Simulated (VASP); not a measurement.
# P4C (P1) in VASP: relaxation of cell and atoms with PBE

Aim: the relaxation of cell and atoms of P4C with PBE.

Program: VASP 6.6.1. These are calculated values, not measurements. Logs are shortened: lines on timing, memory, paths and dates and some standing lists are left out, and cuts for length are marked.

### 1 The cell of the first run

The typed cell holds 10 atoms: a = 3.183 Å, b = 5.533 Å, c = 13.041 Å, α = 96.63°, β = 99.12°, γ = 90.24°.

### 2 Relaxation of cell and atoms, PBE

The input, INCAR:

```
SYSTEM = P4C
  PREC = Accurate
  ENCUT = 600
  EDIFF = 1E-7
  ISMEAR = 0
  SIGMA = 0.1
  LREAL = .FALSE.
  LASPH = .TRUE.
  NELM = 120
  ALGO = Normal
  ISIF = 3
  LWAVE = .FALSE.
  LCHARG = .FALSE.
  GGA = PE
  IBRION = 2
  NSW = 80
  EDIFFG = -0.025
  GGA_COMPAT = .FALSE.
  NELMIN = 4
```

The input, KPOINTS:

```
regular mesh
0
G
  4 4 4
  0 0 0
```

The input, POSCAR:

```
P4C
1.0
   -0.0579842426      3.1822341000     -0.0127349453
   -0.5491856666     -0.0111824481      5.5061317264
   12.9096913014     -1.8330594812     -0.2302304623
P C
8 2
Direct
    0.0137905656      0.8207644284      0.0989998181
    0.9509383001      0.2016668439      0.9100559066
    0.1255690414      0.0620900206      0.2451667118
    0.6783400521      0.8252038339      0.3152733930
    0.7319283152      0.0877314435      0.4633351041
    0.8512548474      0.9326711369      0.7466589589
    0.3753138206      0.1642663625      0.6808173100
    0.2727208810      0.8965852526      0.5359393014
    0.4833172660      0.0809956485      0.9612774174
    0.5168269106      0.9280250292      0.0424760787
```

Potentials or basis: VASP PAW PBE potentials, release 64 (P, C).

Started as:

```sh
$ cat potpaw_PBE.64/P/POTCAR potpaw_PBE.64/C/POTCAR > POTCAR
$ mpirun -np 1 vasp_std > vasp.out
```

OUTCAR:

```text
SYSTEM = P4C
   PREC = Accurate
   ENCUT = 600
   EDIFF = 1E-7
   ISMEAR = 0
   LREAL = .FALSE.
   LASPH = .TRUE.
   NELM = 120
   ISIF = 3
   GGA = PE
   IBRION = 2
   NSW = 80
   EDIFFG = -0.025
   NELMIN = 4

 ion  position               nearest neighbor table
   1  0.014  0.821  0.099-  10 1.77  10 1.98   3 2.18
   2  0.951  0.202  0.910-   9 1.88   9 1.88   6 2.43
   3  0.126  0.062  0.245-   1 2.18   4 2.29   4 2.33
   4  0.678  0.825  0.315-   5 2.26   3 2.29   3 2.33
   5  0.732  0.088  0.463-   8 2.17   8 2.19   4 2.26
   6  0.851  0.933  0.747-   7 2.13   7 2.42   2 2.43
   7  0.375  0.164  0.681-   6 2.13   8 2.24   6 2.42
   8  0.273  0.897  0.536-   5 2.17   5 2.19   7 2.24
   9  0.483  0.081  0.961-  10 1.42   2 1.88   2 1.88
  10  0.517  0.928  0.042-   9 1.42   1 1.77   1 1.98

  LATTYP: Found a triclinic cell.
 ALAT       =    12.9246152232
 B/A-ratio  =     0.4281337002
 C/A-ratio  =     0.2462578383
 COS(alpha) =     0.0041938458
 COS(beta)  =     0.0863297492
 COS(gamma) =     0.1176049876

  Lattice vectors:

 A1 = (  12.8517070588,   1.3491746188,  -0.2429654076)
 A2 = (   0.5491856666,   0.0111824481,  -5.5061317264)
 A3 = (  -0.0579842426,   3.1822341000,  -0.0127349453)

Analysis of symmetry for initial positions (statically):
=====================================================================
 Subroutine PRICEL returns:
 Original cell was already a primitive cell.

 Routine SETGRP: Setting up the symmetry group for a
 triclinic supercell.

 Subroutine GETGRP returns: Found  1 space group operations
 (whereof  1 operations were pure point group operations)
 out of a pool of  2 trial point group operations.

The static configuration has the point symmetry C_1 .

Analysis of symmetry for dynamics (positions and initial velocities):
=====================================================================
 Subroutine PRICEL returns:
 Original cell was already a primitive cell.

 Routine SETGRP: Setting up the symmetry group for a
 triclinic supercell.

 Subroutine GETGRP returns: Found  1 space group operations
 (whereof  1 operations were pure point group operations)
 out of a pool of  2 trial point group operations.

The dynamic configuration has the point symmetry C_1 .

 Subroutine INISYM returns: Found  1 space group operations
 (whereof  1 operations are pure point group operations),
 and found     1 'primitive' translations

[... 131 lines left out ...]
  volume/ion in A,a.u.               =      22.52       151.97
  Fermi-wavevector in a.u.,A,eV,Ry     =   0.977913  1.847987 13.011426  0.956313
  Thomas-Fermi vector in A             =   2.108647
   LORBIT       =      0    0 simple, 1 ext, 2 COOP (PROOUT), +10 PAW based schemes
   GGA     = PE    functional components
   LHFCALC =     F    Hartree Fock is set to
   AEXX    =    0.0000 exact exchange contribution
   IVDW    =     0    specifies the selected vdW correction
   LEPSILON=     F    determine dielectric tensor
   LRPA    =     F    only Hartree local field effects (RPA)
 conjugate gradient relaxation of ions
 non-spin polarized calculation
 Gauss-broadening in eV      SIGMA  =   0.10
  energy-cutoff  :      600.00
  volume of cell :      225.20
 maximum number of plane-waves:      7556
 NGX is ok and might be reduce to    28

--------------------------------------- Ionic step        1  -------------------------------------------

 number of electron      47.9999999 magnetization

 Free energy of the ion-electron system (eV)
  ---------------------------------------------------
  ext. energy  EPLUGINS =         0.00000000
  ---------------------------------------------------
  free energy    TOTEN  =       -58.23059527 eV

  energy without entropy =      -58.23059525  energy(sigma->0) =      -58.23059526

------------------------ aborting loop because EDIFF is reached ----------------------------------------

  FORCE on cell =-STRESS in cart. coord.  units (eV):
  Direction    XX          YY          ZZ          XY          YZ          ZX
  --------------------------------------------------------------------------------------
  -------------------------------------------------------------------------------------
  Total        1.5817246     -2.6777725     -1.7152865      4.9080239     -3.0371786     -0.2411928
  in kB       11.2531918    -19.0510327    -12.2034187     34.9181732    -21.6080301     -1.7159681
  external PRESSURE =      -6.6670866 kB  Pullay stress =       0.0000000 kB
[... 113 lines left out ...]
  FREE ENERGIE OF THE ION-ELECTRON SYSTEM (eV)
  ---------------------------------------------------
  free  energy   TOTEN  =       -58.7148679969 eV

  energy  without entropy=      -58.7148679968  energy(sigma->0) =      -58.71486800

[... ionic steps 4 to 26 ...]

--------------------------------------- Ionic step       27  -------------------------------------------

 number of electron      48.0000000 magnetization

------------------------ aborting loop because EDIFF is reached ----------------------------------------
[... 83 lines left out ...]
--------------------------------------- Ionic step       29  -------------------------------------------

 number of electron      48.0000000 magnetization

 Free energy of the ion-electron system (eV)
  ---------------------------------------------------
  ext. energy  EPLUGINS =         0.00000000
  ---------------------------------------------------
  free energy    TOTEN  =       -59.05650419 eV

  energy without entropy =      -59.05650419  energy(sigma->0) =      -59.05650419

 E-fermi :   3.2299     XC(G=0):  -8.2906

 val. band max:        2.7307113072   @ k =   0.2500   0.5000   0.2500
 cond. band min:       4.0846831307   @ k =   0.5000   0.0000   0.2500
 fundamental gap:      1.3539718234
 Fermi energy:         3.2298761781

 k-point     1 :       0.0000    0.0000    0.0000
  band No.  band energies     occupation
      1     -13.1923      2.00000
      2     -11.7390      2.00000
      3     -11.4325      2.00000
      4      -9.8155      2.00000
      5      -9.7591      2.00000
      6      -6.8492      2.00000
[... 781 lines left out ...]
     29       6.0182      0.00000
     30       6.6954      0.00000

 [... further k-points ...]

------------------------ aborting loop because EDIFF is reached ----------------------------------------

  FORCE on cell =-STRESS in cart. coord.  units (eV):
  Direction    XX          YY          ZZ          XY          YZ          ZX
  --------------------------------------------------------------------------------------
  -------------------------------------------------------------------------------------
  Total        0.0353249      0.0229903      0.0211442     -0.0110032      0.0117591     -0.0343302
  in kB        0.2532046      0.1647918      0.1515586     -0.0788696      0.0842880     -0.2460747
  external PRESSURE =       0.1898517 kB  Pullay stress =       0.0000000 kB
[... 25 lines left out ...]
  FREE ENERGIE OF THE ION-ELECTRON SYSTEM (eV)
  ---------------------------------------------------
  free  energy   TOTEN  =       -59.0565041887 eV

  energy  without entropy=      -59.0565041887  energy(sigma->0) =      -59.05650419

 reached required accuracy - stopping structural energy minimisation
```

CONTCAR:

```text
P4C
   1.00000000000000
     0.0001185539871747    3.1316391316297718   -0.0283689595887029
    -0.5772427702859059   -0.0478832259955629    5.4855836691656439
    13.0420640441233679   -1.5671459949203079   -0.2675138185917013
  P               C
     8     2
Direct
     0.0407016984358852    0.8058722072205485    0.0944693831726527
     0.9587408587149351    0.2014515441350316    0.9045134311526387
     0.1245844273342676    0.0531783743500724    0.2463040454303083
     0.6527928516081203    0.8385405870156952    0.3156277011466020
     0.7359247167986864    0.0987650153874422    0.4639950846809159
     0.8752612458377012    0.9457129827941053    0.7548515431678312
     0.3462969818765715    0.1560298577126177    0.6834944726497679
     0.2658580834969662    0.8905327853310331    0.5366157537313418
     0.4825486871282322    0.0740699941886331    0.9605912558461517
     0.5172904487686275    0.9358466518648136    0.0395373290217828

  0.00000000E+00  0.00000000E+00  0.00000000E+00
  0.00000000E+00  0.00000000E+00  0.00000000E+00
  0.00000000E+00  0.00000000E+00  0.00000000E+00
  0.00000000E+00  0.00000000E+00  0.00000000E+00
  0.00000000E+00  0.00000000E+00  0.00000000E+00
  0.00000000E+00  0.00000000E+00  0.00000000E+00
  0.00000000E+00  0.00000000E+00  0.00000000E+00
  0.00000000E+00  0.00000000E+00  0.00000000E+00
  0.00000000E+00  0.00000000E+00  0.00000000E+00
  0.00000000E+00  0.00000000E+00  0.00000000E+00
```

Wall time 1.7 h (1 thread of Oxide Virtual Turin-like, shared host); peak memory 0.54 GiB.

Results:

* Free energy: -59.0565 eV
* Relaxed volume: 22.35 Å³/atom
* Relaxed cell: a = 3.132 Å, b = 5.516 Å, c = 13.139 Å, α = 97.07°, β = 96.84°, γ = 91.01°
* Space group after relaxing (to 0.1 Å): P1 (No. 1)
* Energy gained by relaxing: 82.6 meV/atom
* Ionic steps: 29
* Pressure after relaxing: 0.0 GPa
* Largest force after relaxing: 0.020 eV/Å
* Band gap on the k mesh: 1.35 eV (least direct gap 1.58 eV)

Forces in eV/Å, atoms in the order of the input:
```
P   -0.003  0.003  0.002
P    0.013 -0.011  0.003
P    0.002  0.006  0.006
P   -0.001 -0.006 -0.001
P   -0.012  0.001  0.005
P    0.018  0.007 -0.005
P   -0.012 -0.001 -0.001
P    0.000 -0.008  0.010
C   -0.006  0.002  0.001
C    0.001  0.007 -0.019
```

The path:
| step | energy change (eV) | largest force (eV/Å) | pressure (GPa) | volume (Å³) |
| --- | --- | --- | --- | --- |
| 1 | 0.0000 | 3.4690 | -0.67 | 225.20 |
| 2 | 1.2970 | 21.3772 | 5.52 | 221.96 |
| 3 | -0.4843 | 2.7529 | 0.34 | 223.97 |
| 4 | -0.5223 | 2.6317 | -0.39 | 223.70 |
| 5 | -0.7508 | 0.5644 | -0.43 | 223.87 |
| 6 | -0.7967 | 0.4244 | 0.42 | 222.31 |
| 7 | -0.7992 | 0.3329 | 0.25 | 222.60 |
| 8 | -0.8078 | 0.4533 | -0.17 | 223.27 |
| 9 | -0.8078 | 0.4785 | -0.19 | 223.30 |
| 10 | -0.8132 | 0.1840 | -0.13 | 223.37 |
| 11 | -0.8142 | 0.1801 | -0.10 | 223.42 |
| 12 | -0.8165 | 0.1194 | -0.03 | 223.30 |
| 13 | -0.8180 | 0.1272 | 0.08 | 223.11 |
| 14 | -0.8196 | 0.0921 | 0.07 | 223.20 |
| 15 | -0.8206 | 0.1861 | 0.06 | 223.35 |
| 16 | -0.8217 | 0.1107 | -0.06 | 223.54 |
| 17 | -0.8217 | 0.1450 | -0.09 | 223.58 |
| 18 | -0.8229 | 0.1139 | -0.08 | 223.59 |
| 19 | -0.8242 | 0.0829 | -0.06 | 223.62 |
| 20 | -0.8249 | 0.0492 | -0.01 | 223.49 |
| 21 | -0.8250 | 0.0561 | 0.03 | 223.39 |
| 22 | -0.8253 | 0.0740 | 0.03 | 223.42 |
| 23 | -0.8253 | 0.0831 | 0.03 | 223.42 |
| 24 | -0.8255 | 0.0320 | -0.01 | 223.48 |
| 25 | -0.8255 | 0.0433 | -0.04 | 223.52 |
| 26 | -0.8256 | 0.0363 | -0.02 | 223.50 |
| 27 | -0.8258 | 0.0307 | 0.02 | 223.47 |
| 28 | -0.8258 | 0.0358 | 0.03 | 223.45 |
| 29 | -0.8259 | 0.0198 | 0.02 | 223.52 |

Final structure:
```
CELL_PARAMETERS angstrom
0.00012 3.13164 -0.02837
-0.57724 -0.04788 5.48558
13.04206 -1.56715 -0.26751
ATOMIC_POSITIONS crystal
P 0.04070 0.80587 0.09447
P 0.95874 0.20145 0.90451
P 0.12458 0.05318 0.24630
P 0.65279 0.83854 0.31563
P 0.73592 0.09877 0.46399
P 0.87526 0.94571 0.75485
P 0.34630 0.15603 0.68349
P 0.26586 0.89053 0.53662
C 0.48255 0.07407 0.96059
C 0.51729 0.93585 0.03954
```

Levels at points of the mesh, in eV from the valence-band top:
```
           k point  band 21  band 22  band 23  band 24  band 25  band 26  band 27  band 28
(0.00, 0.00, 0.00)    -1.15    -1.05    -0.65    -0.22     1.48     2.22     2.39     2.58
(0.50, 0.00, 0.00)    -1.47    -1.30    -1.12    -0.33     1.36     2.09     2.42     2.66
(0.00, 0.50, 0.00)    -0.68    -0.21    -0.21    -0.14     1.65     2.31     2.60     2.62
(0.50, 0.50, 0.00)    -1.47    -1.45    -0.82    -0.75     1.56     2.16     2.63     2.83
(0.00, 0.00, 0.50)    -1.18    -0.93    -0.35    -0.17     1.41     2.05     2.16     2.86
(0.50, 0.00, 0.50)    -1.45    -1.31    -1.13    -0.33     1.36     2.09     2.40     2.64
(0.00, 0.50, 0.50)    -0.34    -0.27    -0.23    -0.03     1.59     2.25     2.50     2.82
(0.50, 0.50, 0.50)    -1.49    -1.44    -0.81    -0.75     1.56     2.15     2.66     2.83
```

Caveat: the k points lie up to 0.51 Å⁻¹ apart in the final cell. A k mesh can miss the band edges.
